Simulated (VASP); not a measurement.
**MnB5: single point with PBE**

MnB5:

```
Mn B
1.0
     3.98376    0.00000    0.00000
    -1.99188    3.45004    0.00000
     0.00000    0.00000    4.16568
Mn B
1 5
Direct
  0.00000 0.00000 0.50000
  0.47411 0.52589 0.50000
  0.47411 0.94823 0.50000
  0.05177 0.52589 0.50000
  0.66667 0.33333 0.79915
  0.66667 0.33333 0.20085
```

The cell was generated, and may not be a known phase.

```
Program             : VASP 6.6.1
Task                : single point
Functional          : PBE
Potentials or basis : VASP PAW PBE potentials, release 64 (Mn_pv, B)
Cutoff              : 500 eV
k mesh              : 6 × 6 × 3
Occupations         : gaussian, width 0.2 eV
Spin                : collinear spin, ferromagnetic start
Starting moments    : [4.0, 0.0, 0.0, 0.0, 0.0, 0.0] μB
```

```yaml
Pressure: 0.0 GPa
Largest_force: 0.009 eV/Å
Band_gap_on_the_k_mesh: 0.04 eV (least direct gap 0.14 eV)
Net_moment: 0.00 μB per cell
Valence_electrons_inside_the_program's_atomic_spheres: Mn 12.15; B 2.06, 1.85 (each value once)
```

Forces in eV/Å, atoms in the order of the input:
```
Mn   0.000  0.000  0.000
B   -0.002  0.001  0.000
B    0.000 -0.002  0.000
B    0.002  0.001  0.000
B    0.000  0.000 -0.009
B    0.000  0.000  0.009
```

Stress tensor (GPa, compression positive):
```
 0.20  0.00  0.00
 0.00  0.20  0.00
 0.00  0.00 -0.38
```

Levels at points of the mesh, in eV from the valence-band top:
Spin up:
| k point | band 12 | band 13 | band 14 | band 15 | band 16 | band 17 |
| --- | --- | --- | --- | --- | --- | --- |
| (0.00, 0.00, 0.00) | -0.84 | -0.84 | -0.05 | 1.38 | 1.38 | 1.82 |
| (0.50, 0.00, 0.00) | -1.79 | -1.60 | -0.30 | 1.23 | 1.83 | 2.61 |
Spin down:
```csv
k point,band 12,band 13,band 14,band 15,band 16,band 17
"(0.00, 0.00, 0.00)",-0.84,-0.84,-0.05,1.38,1.38,1.82
"(0.50, 0.00, 0.00)",-1.79,-1.60,-0.30,1.23,1.83,2.61
```

It took 80 s on 1 thread of Intel Xeon 8481C, on a shared host, peak memory 0.19 GiB.

Caveat: the k points lie up to 0.50 Å⁻¹ apart; the smearing spreads over this small gap; the moments typed at the start vanished in this run. A k mesh can miss the band edges.
